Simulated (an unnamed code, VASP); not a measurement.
## Two plane-wave programs on Al2Cu

The input INCAR:

```
PREC = Accurate
ENCUT = 520
EDIFF = 1E-6
ISMEAR = 0
SIGMA = 0.15
LREAL = F
LASPH = T
NELM = 60
ALGO = Fast
ISIF = 2
LWAVE = F
LCHARG = F
NBANDS = 16
```

The input KPOINTS:

```
regular mesh
0
Gamma
  10 10 14
```

POSCAR

```
Al2Cu
1.0
    4.3252000000      0.0000000000      0.0000000000
    0.0000000000      4.3252000000      0.0000000000
    0.0000000000      0.0000000000      3.0471000000
Al Cu
2 1
Direct
    0.5000000000      0.0000000000      0.5000000000
    0.0000000000      0.5000000000      0.5000000000
    0.0000000000      0.0000000000      0.0000000000
```

Input for the unnamed code:

```yaml
crystal:
  lattice:
    - [4.3252, 0.0, 0.0]
    - [0.0, 4.3252, 0.0]
    - [0.0, 0.0, 3.0471]
  atoms:
    - { symbol: Al, position: [0.5, 0.0, 0.5] }
    - { symbol: Al, position: [0.0, 0.5, 0.5] }
    - { symbol: Cu, position: [0.0, 0.0, 0.0] }
basis:
  ecutwfc: 520.0
kpoints:
  mp_grid: { grid: [10, 10, 14] }
hamiltonian:
  xc: lda
  pseudopotentials: { kind: paw, paw: { folder: soft_1 } }
scf:
  occupations: { method: gaussian, width: 0.15 }
output:
  forces: true
  stress: true
  eigenvalues: true
```

Alike in both runs: task single point; functional LDA; k mesh 10 × 10 × 14; occupations gaussian, width 0.15 eV; no spin polarisation.

|  | VASP | unnamed code |
| --- | --- | --- |
| version | VASP 6.6.1 | unnamed code |
| potentials or method | VASP PAW LDA potentials, release 64 (Al, Cu), cutoff 520 eV | scalar-relativistic, plane waves, PAW |
| valence electrons in the cell | 17 | 25 |

```tsv
	VASP	unnamed code	unnamed code less VASP
gap on the k mesh at the Fermi level (eV)	none	none	-
pressure (GPa)	-13.1	-13.3	-0.25
traceless stress, the component that is largest in VASP (GPa)	-0.69	-0.67	+0.018
```

LDA's correlation is that of Perdew and Zunger in VASP and of Perdew and Wang (1992) in the unnamed code. A gap of «none» marks a metal or a gap that the smearing closes. VASP's potentials hold 17 valence electrons a cell and the unnamed code's 25, so a difference there can come from the potentials and not from the codes.

Run times:

- unnamed code: 17 s of wall time on 2 threads of an Arm Neoverse N1, started by `dft run input.yaml --threads 2 --pin off --max-ram 4096MiB --backend cpu --events-out ev --progress --plain --runs-dir out`.

Each time is that of a single run on a host shared with other jobs, which can slow it. A run may also have computed things that aren't shown. The unnamed code was a development build. These times show the scale of the cost.
